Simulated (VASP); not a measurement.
MgSi2N2: relaxation of cell and atoms with PBE

The system is MgSi2N2.

```
Mg Si N
1.0
    -1.95907    1.95907    4.48905
     1.95907   -1.95907    4.48905
     1.95907    1.95907   -4.48905
Mg Si N
1 2 2
Direct
  0.00000 0.00000 0.00000
  0.37500 0.37500 0.00000
  0.62500 0.62500 0.00000
  0.75000 0.25000 0.50000
  0.25000 0.75000 0.50000
```

The cell was generated, and may not be a known phase.

```
Program                : VASP 6.6.1
Task                   : relaxation of cell and atoms
Functional             : PBE
Potentials or basis    : VASP PAW PBE potentials, release 64 (Mg_sv, Si, N_h)
Cutoff                 : 1330 eV
k mesh                 : 6 × 6 × 6
Occupations            : gaussian, width 0.1 eV
Spin                   : no spin polarisation
Dipole correction      : no
Further INCAR settings : ALGO = Normal; EDIFF = 1e-07; IBRION = 2; EDIFFG = -0.04; NSW = 90; ISIF = 3
```

```
Relaxed volume                        : 11.08 Å³/atom
Relaxed cell                          : a = 4.889 Å, b = 4.889 Å, c = 4.889 Å, α = 136.11°, β = 136.11°, γ = 63.81°
Space group after relaxing (to 0.1 Å) : I4/mmm (No. 139)
Energy gained by relaxing             : 571.9 meV/atom
Ionic steps                           : 9
Pressure after relaxing               : 0.3 GPa
Largest force after relaxing          : 0.038 eV/Å
Band gap on the k mesh                : zero (bands 14 and 15 overlap by 0.86 eV)
```

Forces in eV/Å, atoms in the order of the input:
```
Mg   0.000  0.000  0.000
Si   0.000  0.000 -0.038
Si   0.000  0.000  0.038
N    0.000  0.000  0.000
N    0.000  0.000  0.000
```

Stress tensor (GPa, compression positive):
```
0.31 0.00 0.00
0.00 0.31 0.00
0.00 0.00 0.43
```

The path:
```csv
step,energy change (eV),largest force (eV/Å),pressure (GPa),volume (Å³)
1,0.0000,5.0043,-19.68,68.92
2,-2.7448,1.0959,2.54,53.36
3,-2.7520,0.8501,5.55,52.60
4,-2.8465,0.0390,-0.05,54.81
5,-2.8480,0.0463,0.37,54.59
6,-2.8481,0.0684,0.47,54.54
7,-2.8534,0.1085,0.11,54.86
8,-2.8560,0.2028,-0.30,55.34
9,-2.8594,0.0376,0.35,55.42
```

Final structure:
```
Mg Si N
1.0
    -1.82705    1.82705    4.15020
     1.82705   -1.82705    4.15020
     1.82705    1.82705   -4.15020
Mg Si N
1 2 2
Direct
  0.00000 0.00000 0.00000
  0.33739 0.33739 0.00000
  0.66261 0.66261 0.00000
  0.75000 0.25000 0.50000
  0.25000 0.75000 0.50000
```

Levels at points of the mesh, in eV from the Fermi level:
| k point | band 11 | band 12 | band 13 | band 14 | band 15 | band 16 | band 17 | band 18 |
| --- | --- | --- | --- | --- | --- | --- | --- | --- |
| (0.00, 0.00, 0.00) | -4.08 | -3.63 | -3.63 | -2.31 | 0.66 | 0.66 | 2.15 | 3.05 |
| (0.50, 0.00, 0.00) | -6.71 | -6.65 | -3.10 | -0.37 | 2.26 | 2.78 | 3.81 | 3.82 |
| (0.50, 0.50, 0.00) | -5.52 | -2.24 | -2.21 | -0.84 | -0.15 | 0.78 | 2.87 | 5.20 |
| (0.50, 0.50, 0.50) | -3.50 | -3.49 | -3.05 | -1.37 | -0.11 | 3.32 | 3.32 | 4.23 |

Run time: 13 min on 1 thread of AMD EPYC 9R45 96-Core Processor (Zen 5) (shared host), peak memory 0.71 GiB.

Caveat: the volume moved by over 15 % at a fixed basis, so the end points are rough.
